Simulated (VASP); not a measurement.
# HfC4 (C2/m) in VASP: single point with PBE

Aim: the single point of HfC4 with PBE.

Program: VASP 6.6.1. These are calculated values, not measurements. Logs are shortened: lines on timing, memory, paths and dates and some standing lists are left out, and cuts for length are marked.

## 1. The cell of the first run

Symmetry: C2/m, No. 12, monoclinic system. Conventional cell: a = 2.656 Å, b = 7.133 Å, c = 6.495 Å, α = 90.00°, β = 99.99°, γ = 90.00°. Within 3.2 Å of Hf (site symmetry 2/m) lie 12 C at 2.45 to 2.47 Å and 2 Hf at 2.66 Å. Within 1.9 Å of C (site symmetry 1) lie 2 C at 1.41 Å.

The cell was generated, and may not be a known phase.

## 2. Single point, PBE

The input, INCAR:

```
SYSTEM = HfC4
  ALGO = Normal
  EDIFF = 1E-6
  ENCUT = 600
  GGA = PE
  GGA_COMPAT = .False.
  ISIF = 2
  ISMEAR = 0
  LASPH = .True.
  LCHARG = .False.
  LREAL = .False.
  LWAVE = .False.
  NBANDS = 21
  NELM = 120
  PREC = Accurate
  SIGMA = 0.2
```

The input, KPOINTS:

```
k-points
0
Gamma
  5 5 3
  0 0 0
```

The input, POSCAR:

```
HfC4
1.0
    1.3277550298     -3.5663656792     -0.0038398268
    1.3277550298      3.5663656792     -0.0038398268
   -1.1078717352      0.0000000000      6.3995527100
Hf C
1 4
Direct
    0.0000000000      0.0000000000      0.0000000000
    0.8062764057      0.3728640421      0.2171502164
    0.6271359579      0.1937235943      0.7828497836
    0.1937235943      0.6271359579      0.7828497836
    0.3728640421      0.8062764057      0.2171502164
```

Potentials or basis: VASP PAW PBE potentials, release 64 (Hf_pv, C).

On the command line:

```bash
$ cat potpaw_PBE.64/Hf_pv/POTCAR potpaw_PBE.64/C/POTCAR > POTCAR
$ mpirun -np 1 vasp_std > vasp.out
```

OUTCAR:

```text
SYSTEM = HfC4
   EDIFF = 1E-6
   ENCUT = 600
   GGA = PE
   ISIF = 2
   ISMEAR = 0
   LASPH = .True.
   LREAL = .False.
   NELM = 120
   PREC = Accurate

 ion  position               nearest neighbor table
   1  0.000  0.000  0.000-   2 2.45   3 2.45   4 2.45   5 2.45   2 2.46   5 2.46   3 2.46   4 2.46
                             2 2.47   4 2.47   3 2.47   5 2.47
   2  0.806  0.373  0.217-   5 1.41   5 1.41   1 2.45   1 2.46   1 2.47
   3  0.627  0.194  0.783-   4 1.41   4 1.41   1 2.45   1 2.46   1 2.47
   4  0.194  0.627  0.783-   3 1.41   3 1.41   1 2.45   1 2.46   1 2.47
   5  0.373  0.806  0.217-   2 1.41   2 1.41   1 2.45   1 2.46   1 2.47

  LATTYP: Found a base centered monoclinic cell.
 ALAT       =     2.6555211642
 B/A-ratio  =     2.6860005691
 C/A-ratio  =     2.4457498688
 COS(beta)  =    -0.1734286887

  Lattice vectors:

 A1 = (   1.3277550298,  -3.5663656792,  -0.0038398268)
 A2 = (   1.3277550298,   3.5663656792,  -0.0038398268)
 A3 = (  -1.1078717352,   0.0000000000,   6.3995527100)

Analysis of symmetry for initial positions (statically):
=====================================================================
 Subroutine PRICEL returns:
 Original cell was already a primitive cell.

 Routine SETGRP: Setting up the symmetry group for a
 base centered monoclinic supercell.

 Subroutine GETGRP returns: Found  4 space group operations
 (whereof  4 operations were pure point group operations)
 out of a pool of  4 trial point group operations.

The static configuration has the point symmetry C_2h.

Analysis of symmetry for dynamics (positions and initial velocities):
=====================================================================
 Subroutine PRICEL returns:
 Original cell was already a primitive cell.

 Routine SETGRP: Setting up the symmetry group for a
 base centered monoclinic supercell.

 Subroutine GETGRP returns: Found  4 space group operations
 (whereof  4 operations were pure point group operations)
 out of a pool of  4 trial point group operations.

The dynamic configuration has the point symmetry C_2h.

 Subroutine INISYM returns: Found  4 space group operations
 (whereof  4 operations are pure point group operations),
 and found     1 'primitive' translations

----------------------------------------------------------------------------------------

                                     Primitive cell

  volume of cell :      60.5767

  direct lattice vectors                    reciprocal lattice vectors
     1.327755030 -3.566365679 -0.003839827     0.376764116 -0.140198747  0.065224295
     1.327755030  3.566365679 -0.003839827     0.376764116  0.140198747  0.065224295
    -1.107871735  0.000000000  6.399552710     0.000452128  0.000000000  0.156339192

  length of vectors
     3.805510783  3.805510783  6.494740539     0.407260477  0.407260477  0.156339846

  position of ions in fractional coordinates (direct lattice)
     0.000000000  0.000000000  0.000000000
     0.806276406  0.372864042  0.217150216
     0.627135958  0.193723594  0.782849784
     0.193723594  0.627135958  0.782849784
     0.372864042  0.806276406  0.217150216

  ion indices of the primitive-cell ions
   primitive index   ion index
                 1           1
                 2           2
                 3           3
                 4           4
                 5           5

----------------------------------------------------------------------------------------

 KPOINTS: k-points

Automatic generation of k-mesh.
 Grid dimensions read from file:
 generate k-points for:    5    5    3

 Generating k-lattice:

  Cartesian coordinates                     Fractional coordinates (reciprocal lattice)
     0.075352823 -0.028039749  0.013044859     0.200000000  0.000000000  0.000000000
     0.075352823  0.028039749  0.013044859     0.000000000  0.200000000  0.000000000
     0.000150709  0.000000000  0.052113064     0.000000000  0.000000000  0.333333333

  Length of vectors
     0.081452095  0.081452095  0.052113282

  Shift w.r.t. Gamma in fractional coordinates (k-lattice)
     0.000000000  0.000000000  0.000000000

 Subroutine IBZKPT returns following result:
 ===========================================

 Found     24 irreducible k-points:

 Following reciprocal coordinates:
            Coordinates               Weight
  0.000000  0.000000  0.000000      1.000000
  0.200000 -0.000000 -0.000000      4.000000
  0.400000 -0.000000 -0.000000      4.000000
  0.200000  0.200000 -0.000000      2.000000
  0.400000  0.200000  0.000000      4.000000
 -0.400000  0.200000  0.000000      4.000000
[... 16 lines left out ...]
 -0.200000 -0.400000  0.333333      4.000000
 -0.200000 -0.200000  0.333333      2.000000
   k-points           NKPTS =     24   k-points in BZ     NKDIM =     24   number of bands    NBANDS=     21
   number of dos      NEDOS =    301   number of ions     NIONS =      5
   total plane-waves  NPLWV =  48600
   dimension x,y,z NGX =    30 NGY =   30 NGZ =   54
   dimension x,y,z NGXF=    60 NGYF=   60 NGZF=  108
   ions per type =               1   4
   NGX,Y,Z   is equivalent  to a cutoff of  13.11, 13.11, 13.82 a.u.
   NGXF,Y,Z  is equivalent  to a cutoff of  26.21, 26.21, 27.64 a.u.
 SYSTEM =  HfC4
   PREC   = accura    normal or accurate (medium, high low for compatibility)
   ISTART =      0    job   : 0-new  1-cont  2-samecut
   ICHARG =      2    charge: 1-file 2-atom 10-const
   ISPIN  =      1    spin polarized calculation?
   LNONCOLLINEAR =      F non collinear calculations
   LSORBIT =      F    spin-orbit coupling
   LASPH  =      T    aspherical Exc in radial PAW
   ENCUT  =  600.0 eV  44.10 Ry    6.64 a.u.   7.60  7.60 12.97*2*pi/ulx,y,z
   NELM   =    120;   NELMIN=  2; NELMDL= -5     # of ELM steps
   EDIFF  = 0.1E-05   stopping-criterion for ELM
   LREAL  =      F    real-space projection
   EDIFFG = 0.1E-04   stopping-criterion for IOM
   NSW    =      0    number of steps for IOM
   IBRION =     -1    ionic relax: 0-MD 1-quasi-New 2-CG
   NFREE  =      0    steps in history (QN), initial steepest desc. (CG)
   ISIF   =      2    stress and relaxation
   ISYM   =      2    0-nonsym 1-usesym 2-fastsym
   POTIM  = 0.5000    time-step for ionic-motion
   TEBEG  =    0.0;   TEEND  =   0.0 temperature during run
   PSTRESS=    0.0 pullay stress
   NELECT =      26.0000    total number of electrons
   NUPDOWN=      -1.0000    fix difference up-down
   EMIN   =  10.00;   EMAX   =-10.00  energy-range for DOS
   EFERMI =   0.00;   METHOD = LEGACY
   ISMEAR =     0;   SIGMA  =   0.20  broadening in eV -4-tet -1-fermi 0-gaus
   EFERMI_NEDOS =   21; number of points for ismear=-14 and -15
   IALGO  =     38    algorithm
   IMIX   =      4    mixing-type and parameters
     AMIX     =   0.40;   BMIX     =  1.00
     AMIX_MAG =   1.60;   BMIX_MAG =  1.00
  volume/ion in A,a.u.               =      12.12        81.76
  Fermi-wavevector in a.u.,A,eV,Ry     =   1.234897  2.333616 20.748474  1.524970
  Thomas-Fermi vector in A             =   2.369568
   LORBIT       =      0    0 simple, 1 ext, 2 COOP (PROOUT), +10 PAW based schemes
   GGA     = PE    functional components
   LHFCALC =     F    Hartree Fock is set to
   AEXX    =    0.0000 exact exchange contribution
   IVDW    =     0    specifies the selected vdW correction
   LEPSILON=     F    determine dielectric tensor
   LRPA    =     F    only Hartree local field effects (RPA)
 non-spin polarized calculation
 Gauss-broadening in eV      SIGMA  =   0.20
  energy-cutoff  :      600.00
  volume of cell :       60.58
 maximum number of plane-waves:      2043
 NGX is ok and might be reduce to    30

 number of electron      25.9999998 magnetization

 Free energy of the ion-electron system (eV)
  ---------------------------------------------------
  ext. energy  EPLUGINS =         0.00000000
  ---------------------------------------------------
  free energy    TOTEN  =       -43.81047211 eV

  energy without entropy =      -43.79662930  energy(sigma->0) =      -43.80355070

 E-fermi :   4.4339     XC(G=0): -10.0900

 val. band max:        3.7306995443   @ k =  -0.4000  -0.4000   0.3333
 cond. band min:       4.4782805357   @ k =  -0.4000   0.2000   0.0000
 fundamental gap:      0.7475809914
 Fermi energy:         4.4339424097

 k-point     1 :       0.0000    0.0000    0.0000
  band No.  band energies     occupation
      1     -27.1625      2.00000
      2     -26.9693      2.00000
      3     -25.6170      2.00000
      4     -13.6539      2.00000
      5     -12.2353      2.00000
      6      -3.9042      2.00000
[... 13 lines left out ...]
     20      10.7066      0.00000
     21      10.8857      0.00000

 k-point     2 :       0.2000   -0.0000   -0.0000
  band No.  band energies     occupation
      1     -27.0623      2.00000
      2     -26.9102      2.00000
      3     -26.3513      2.00000
      4     -12.9303      2.00000
      5     -11.7831      2.00000
      6      -5.3433      2.00000
[... 13 lines left out ...]
     20      10.9228      0.00000
     21      11.6608      0.00000

 k-point     3 :       0.4000   -0.0000   -0.0000
  band No.  band energies     occupation
      1     -27.4088      2.00000
      2     -26.8957      2.00000
      3     -26.8053      2.00000
      4     -11.0767      2.00000
      5     -10.3709      2.00000
      6      -8.3825      2.00000
[... 13 lines left out ...]
     20      10.5123      0.00000
     21      12.8909      0.00000
[... 457 lines left out ...]
 k-point    23 :      -0.2000   -0.4000    0.3333
  band No.  band energies     occupation
      1     -27.4078      2.00000
      2     -26.8878      2.00000
      3     -26.8472      2.00000
      4     -10.7751      2.00000
      5     -10.4765      2.00000
      6      -8.4805      2.00000
[... 13 lines left out ...]
     20      10.1706      0.00000
     21      13.6306      0.00000

 k-point    24 :      -0.2000   -0.2000    0.3333
  band No.  band energies     occupation
      1     -27.4060      2.00000
      2     -26.9007      2.00000
      3     -26.7831      2.00000
      4     -11.2079      2.00000
      5     -10.3133      2.00000
      6      -8.3605      2.00000
[... 13 lines left out ...]
     20      10.1459      0.00000
     21      12.5380      0.00000

------------------------ aborting loop because EDIFF is reached ----------------------------------------

  FORCE on cell =-STRESS in cart. coord.  units (eV):
  Direction    XX          YY          ZZ          XY          YZ          ZX
  --------------------------------------------------------------------------------------
  -------------------------------------------------------------------------------------
  Total       -0.5369737     -0.4658819     -0.0707130      0.0000000      0.0000000      0.1219632
  in kB      -14.2022657    -12.3219791     -1.8702687      0.0000000      0.0000000      3.2257701
  external PRESSURE =      -9.4648378 kB  Pullay stress =       0.0000000 kB

 VOLUME and BASIS-vectors are now :
 -----------------------------------------------------------------------------
  energy-cutoff  :      600.00
  volume of cell :       60.58
      direct lattice vectors                 reciprocal lattice vectors
     1.327755030 -3.566365679 -0.003839827     0.376764116 -0.140198747  0.065224295
     1.327755030  3.566365679 -0.003839827     0.376764116  0.140198747  0.065224295
    -1.107871735  0.000000000  6.399552710     0.000452128  0.000000000  0.156339192

 POSITION                                       TOTAL-FORCE (eV/Angst)
 -----------------------------------------------------------------------------------
      0.00000      0.00000      0.00000         0.000000     -0.000000      0.000000
      1.32504     -1.54571      1.38514         0.023062      0.022192     -0.064031
      0.22260     -1.54571      5.00674        -0.023062      0.022192      0.064031
      0.22260      1.54571      5.00674        -0.023062     -0.022192      0.064031
      1.32504      1.54571      1.38514         0.023062     -0.022192     -0.064031
 -----------------------------------------------------------------------------------
    total drift:                                0.000000     -0.000000      0.000000

  FREE ENERGIE OF THE ION-ELECTRON SYSTEM (eV)
  ---------------------------------------------------
  free  energy   TOTEN  =       -43.8104721051 eV

  energy  without entropy=      -43.7966293004  energy(sigma->0) =      -43.80355070
```

Wall time 80 s (1 thread of Intel Xeon 8481C, shared host); peak memory 0.22 GiB.

Results:

| Property | Result |
| --- | --- |
| Free energy | -43.8105 eV |
| Pressure | -0.9 GPa |
| Largest force | 0.072 eV/Å |
| Band gap on the k mesh | zero (bands 13 and 14 overlap by 2.75 eV) |

Forces in eV/Å, atoms in the order of the input:
```
Hf   0.000  0.000  0.000
C    0.023  0.022 -0.064
C   -0.023  0.022  0.064
C   -0.023 -0.022  0.064
C    0.023 -0.022 -0.064
```

Stress tensor (GPa, compression positive):
```
-1.42  0.00  0.32
 0.00 -1.23  0.00
 0.32  0.00 -0.19
```

Caveat: the k points lie up to 0.51 Å⁻¹ apart, too coarse for converged energies and pressures of a metal; spin-orbit coupling is left out, which moves the levels of the heavy elements; this functional lacks dispersion, which binds layers or chains, so the pressure and a relaxed spacing across them are unreliable.

The gap in the log of VASP goes by the Fermi energy; the results here count the filled bands.